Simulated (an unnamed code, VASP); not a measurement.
## Two plane-wave programs on MgCd4S3

File INCAR:

```
SYSTEM = MgCd4S3
ALGO = Normal
EDIFF = 1E-7
EDIFFG = -0.08
ENCUT = 600
GGA = PE
GGA_COMPAT = .False.
IBRION = 2
ISIF = 3
ISMEAR = 0
LASPH = .True.
LCHARG = .False.
LREAL = .False.
LWAVE = .False.
NELM = 120
NELMIN = 4
NSW = 36
PREC = Accurate
SIGMA = 0.2
```

File KPOINTS:

```
k-points
0
Gamma
  5 5 2
  0 0 0
```

File POSCAR:

```
MgCd4S3
1.0
    4.1405993300      0.0000000000      0.0000000000
   -2.0702996700      3.5858642100      0.0000000000
    0.0000000000      0.0000000000     13.5855017200
Mg Cd S
1 4 3
Direct
    0.0000000000      0.0000000000      0.2480050000
    0.0000000000      0.0000000000      0.0588070000
    0.0000000000      0.0000000000      0.5635539900
    0.3333333300      0.6666666700      0.3173959900
    0.3333333300      0.6666666700      0.8112329800
    0.0000000000      0.0000000000      0.7494779800
    0.3333333300      0.6666666700      0.9970440300
    0.3333333300      0.6666666700      0.5024849800
```

Input for the unnamed code:

```yaml
crystal:
  lattice:
    - [4.14059933, 0.0, 0.0]
    - [-2.07029967, 3.58586421, 0.0]
    - [0.0, 0.0, 13.58550172]
  atoms:
    - { symbol: Mg, position: [0.0, 0.0, 0.248005] }
    - { symbol: Cd, position: [0.0, 0.0, 0.058807] }
    - { symbol: Cd, position: [0.0, 0.0, 0.56355399] }
    - { symbol: Cd, position: [0.33333333, 0.66666667, 0.31739599] }
    - { symbol: Cd, position: [0.33333333, 0.66666667, 0.81123298] }
    - { symbol: S, position: [0.0, 0.0, 0.74947798] }
    - { symbol: S, position: [0.33333333, 0.66666667, 0.99704403] }
    - { symbol: S, position: [0.33333333, 0.66666667, 0.50248498] }
basis:
  ecutwfc: 420
kpoints:
  mp_grid: { grid: [5, 5, 2] }
hamiltonian:
  xc: pbe
scf:
  occupations: { method: gaussian, width: 0.2 }
  lower_state_search: "off"
output:
  forces: true
  stress: true
  eigenvalues: true
relax:
  adjacent_minimum: "off"
  f_tol: 0.08
  max_steps: 16
  cell: { stress_tol: 0.8 }
```

Change from the starting cell: species swapped into the MnZn3S4 type (P3m1, No. 156).

Alike in both runs: task relaxation of cell and atoms; functional PBE; k mesh 5 × 5 × 2; occupations gaussian, width 0.2 eV; no spin polarisation.

|  | VASP | unnamed code |
| --- | --- | --- |
| version | VASP 6.6.1 | unnamed code |
| potentials or method | VASP PAW PBE potentials, release 64 (Mg, Cd, S) | scalar-relativistic, plane waves, PAW |
| plane-wave cutoff (eV) | 600 | 420 |
| valence electrons in the cell | 68 | 108 |

|  | VASP | unnamed code | unnamed code less VASP |
| --- | --- | --- | --- |
| gap on the k mesh at the Fermi level, each at its own relaxed structure (eV) | 0.30 | 0.28 | -0.018 |
| relaxed volume (Å³/atom) | 28.31 | 28.46 | +0.150 |
| relaxed length of the cell vector where the two differ most in proportion (Å) | 4.134 | 4.152 | +0.0182 |

VASP's potentials hold 68 valence electrons a cell and the unnamed code's 108, so a difference there can come from the potentials and not from the codes.

Cost of the runs:

|  | unnamed code | VASP |
| --- | --- | --- |
| wall time | 76 s | not given |
| run on | 1 thread | 1 core |
| processor | Intel Xeon Platinum 8259CL (Skylake/Cascade Lake) | virtual AMD Turin |
| launch command | `dft run input.yaml --threads 1 --pin off --max-ram 2560MiB --backend cpu --events-out ev --progress --plain --runs-dir out` | `mpirun -np 1 vasp_std > vasp.out` |

Each time is that of a single run on a host shared with other jobs, which can slow it. The unnamed code's time covers its whole relaxation, of 6 steps. The unnamed code was a development build. These times show the scale of the cost.
